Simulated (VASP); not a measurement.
Wanted: the native input for a VASP 6.6.1 run.

| Quantity | Value |
| --- | --- |
| Task | single point |
| Functional | PBEsol |
| Potentials or basis | VASP PAW PBE potentials, release 64 (Nb_sv, H) |
| Cutoff | 520 eV |
| k mesh | 16 × 16 × 16 |
| Occupations | fermi-dirac, width 0.05 eV |
| Spin | no spin polarisation |
| Dipole correction | no |
| Further INCAR settings | ALGO = Normal; EDIFF = 1e-07; NBANDS = 14 |

The structure of NbH2 lies in POSCAR:

```
NbH2
1.0
    0.0000000000      2.2590399897      2.2590399897
    2.2590399897      0.0000000000      2.2590399897
    2.2590399897      2.2590399897      0.0000000000
Nb H
1 2
Direct
    0.0000000000      0.0000000000      0.0000000000
    0.2500000000      0.2500000000      0.2500000000
    0.7500000000      0.7500000000      0.7500000000
```

One way to write it, as run:

INCAR

```
PREC = Accurate
ENCUT = 520
EDIFF = 1E-7
ISMEAR = -1
SIGMA = 0.05
LREAL = False
LASPH = True
NELM = 80
ALGO = Normal
ISIF = 2
LWAVE = False
LCHARG = False
GGA = PS
NBANDS = 14
```

KPOINTS

```
Automatic mesh
0
Gamma
  16 16 16
```

Potentials or basis: VASP PAW PBE potentials, release 64 (Nb_sv, H).

Run with:

```sh
$ cat potpaw_PBE.64/Nb_sv/POTCAR potpaw_PBE.64/H/POTCAR > POTCAR
$ mpirun -np 1 vasp_std > vasp.out
```

Results of the run:

```yaml
Pressure: -0.5 GPa
Band_gap_on_the_k_mesh: zero (an odd number of electrons rules out a gap without spin polarisation)
```

Caveat: the PAW data sets were made with another functional, which shifts forces and pressure a little; an odd number of electrons without spin polarisation forces a metal; a magnetic or distorted state may lie lower.

Wall time 34 s on 1 thread of Oxide Virtual Turin-like Processor, on a shared host, peak memory 0.14 GiB.
